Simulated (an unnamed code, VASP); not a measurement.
# Mg3Sn3N: VASP beside the unnamed code

INCAR

```
SYSTEM = Mg3Sn3N
PREC = Accurate
ENCUT = 600
EDIFF = 1E-7
ISMEAR = 0
SIGMA = 0.1
LREAL = .False.
LASPH = .True.
NELM = 100
ALGO = Normal
ISIF = 3
LWAVE = .False.
LCHARG = .False.
GGA = PE
IBRION = 2
NSW = 100
EDIFFG = -0.01
```

KPOINTS

```
Automatic mesh
0
Gamma
  12 12 2
  0 0 0
```

File POSCAR:

```
Mg3Sn3N
1.0
    3.3848917692      0.0000000000      0.0000000000
   -1.6924458846      2.9314022612      0.0000000000
    0.0000000000      0.0000000000     14.9560290094
Mg Sn N
3 3 1
Direct
    0.3333333333      0.6666666667      0.0700106086
    0.6666666667      0.3333333333      0.9331802528
    0.3333333333      0.6666666667      0.7488661470
    0.6666666667      0.3333333333      0.4155556733
    0.0000000000      0.0000000000      0.5871798820
    0.0000000000      0.0000000000      0.2436972990
    0.0000000000      0.0000000000      0.0015101374
```

Input for the unnamed code:

```yaml
crystal:
  lattice:
    - [3.3848917692, 0.0, 0.0]
    - [-1.6924458846, 2.9314022612, 0.0]
    - [0.0, 0.0, 14.9560290094]
  atoms:
    - { symbol: Mg, position: [0.3333333333, 0.6666666667, 0.0700106086] }
    - { symbol: Mg, position: [0.6666666667, 0.3333333333, 0.9331802528] }
    - { symbol: Mg, position: [0.3333333333, 0.6666666667, 0.748866147] }
    - { symbol: Sn, position: [0.6666666667, 0.3333333333, 0.4155556733] }
    - { symbol: Sn, position: [0.0, 0.0, 0.587179882] }
    - { symbol: Sn, position: [0.0, 0.0, 0.243697299] }
    - { symbol: "N", position: [0.0, 0.0, 0.0015101374] }
basis:
  ecutwfc: 420
kpoints:
  mp_grid: { grid: [12, 12, 2] }
hamiltonian:
  xc: pbe
scf:
  occupations: { method: gaussian, width: 0.1 }
output:
  forces: true
  stress: true
  eigenvalues: true
relax:
  adjacent_minimum: "off"
  f_tol: 0.01
  max_steps: 80
  cell: { stress_tol: 0.05 }
```

Alike in both runs: task relaxation of cell and atoms; functional PBE; k mesh 12 × 12 × 2; occupations gaussian, width 0.1 eV; no spin polarisation.

```csv
,VASP,unnamed code
version,VASP 6.6.1,unnamed code
potentials or method,"VASP PAW PBE potentials, release 64 (Mg, Sn_d, N)","scalar-relativistic, plane waves, PAW"
plane-wave cutoff (eV),600,420
valence electrons in the cell,53,77
```

|  | VASP | unnamed code | unnamed code less VASP |
| --- | --- | --- | --- |
| gap on the k mesh at the Fermi level, each at its own relaxed structure (eV) | none | none | - |
| relaxed volume (Å³/atom) | 21.24 | 21.29 | +0.046 |
| relaxed length of the cell vector where the two differ most in proportion (Å) | 15.746 | 15.767 | +0.0202 |

A gap of «none» marks a metal or a gap that the smearing closes. VASP's potentials hold 53 valence electrons a cell and the unnamed code's 77, so a difference there can come from the potentials and not from the codes.

Run times:

|  | VASP | unnamed code |
| --- | --- | --- |
| wall time | not given | 213 s |
| run on | 1 core | 1 thread |
| processor | Intel Xeon 6975P-C (Granite Rapids) | Arm Neoverse V2 |
| launch command | `mpirun -np 1 vasp_std > vasp.out` | `dft run input.yaml --threads 1 --pin off --max-ram 2560MiB --backend cpu --events-out ev --progress --plain --runs-dir out` |

Each run was timed once on a shared host, so it is rough. The unnamed code's time covers its whole relaxation, of 9 steps. The unnamed code was a development build.
